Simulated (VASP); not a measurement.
# Cu3O2: single point with PBE

Crystal: Cu3O2.

```
Cu O
1.0
    -1.95558    1.95558    3.64975
     1.95558   -1.95558    3.64975
     1.95558    1.95558   -3.64975
Cu O
3 2
Direct
  0.00000 0.00000 0.00000
  0.75000 0.25000 0.50000
  0.25000 0.75000 0.50000
  0.50000 0.00000 0.50000
  0.00000 0.50000 0.50000
```

```json
{
 "Program": "VASP 6.6.1",
 "Task": "single point",
 "Functional": "PBE",
 "Potentials or basis": "VASP PAW PBE potentials, release 64 (Cu_sv_GW, O)",
 "Cutoff": "820 eV",
 "k mesh": "9 × 9 × 9",
 "Occupations": "fermi-dirac, width 0.05 eV",
 "Spin": "no spin polarisation"
}
```

```
Pressure               : 9.2 GPa
Band gap on the k mesh : zero (an odd number of electrons rules out a gap without spin polarisation)
```

Stress tensor (GPa, compression positive):
```
9.11 0.00 0.00
0.00 9.11 0.00
0.00 0.00 9.32
```

Levels at points of the mesh, in eV from the Fermi level:
```tsv
k point	band 32	band 33	band 34	band 35	band 36	band 37	band 38	band 39
(0.00, 0.00, 0.00)	-1.53	-0.98	-0.98	0.44	0.49	5.18	5.18	7.29
```

Wall time 14 min on 1 thread of Intel(R) Xeon(R) Platinum 8259CL CPU @ 2.50GHz (Skylake/Cascade Lake) (shared host), peak memory 0.54 GiB.

Caveat: the cell stands under pressure. With open d or f shells a metallic result of PBE can be an artefact of self-interaction; +U or a hybrid may open a gap.
